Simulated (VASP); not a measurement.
A run of VASP 6.6.1:

INCAR

```
SYSTEM = Ag
PREC = Accurate ; ENCUT = 520
EDIFF = 1E-6 ; ISMEAR = -1
SIGMA = 0.05 ; LREAL = .False.
LASPH = .True. ; NELM = 100
ALGO = Normal ; ISIF = 2
LWAVE = .False. ; LCHARG = .False.
GGA = PE ; NBANDS = 12
```

File KPOINTS:

```
Automatic mesh
0
Gamma
  12 12 12
  0 0 0
```

File POSCAR:

```
Ag
1.0
    2.6957643770      0.0000000000      0.0000000000
    0.0000000000      2.6957643770      0.0000000000
    0.0000000000      0.0000000000      2.6957643770
Ag
1
Direct
    0.0000000000      0.0000000000      0.0000000000
```

Potentials or basis: VASP PAW PBE potentials, release 64 (Ag).

Command:

```sh
$ cat potpaw_PBE.64/Ag/POTCAR > POTCAR
$ mpirun -np 1 vasp_std > vasp.out
```

Hardware: 1 thread of Intel(R) Xeon(R) 6975P-C (Granite Rapids), on a shared host.

Question: Estimate the wall time of this run.

Answer: Run time: 6.3 s on 1 thread of Intel(R) Xeon(R) 6975P-C (Granite Rapids) (shared host), peak memory 0.13 GiB. Counts: scf iterations 11, k points 84.
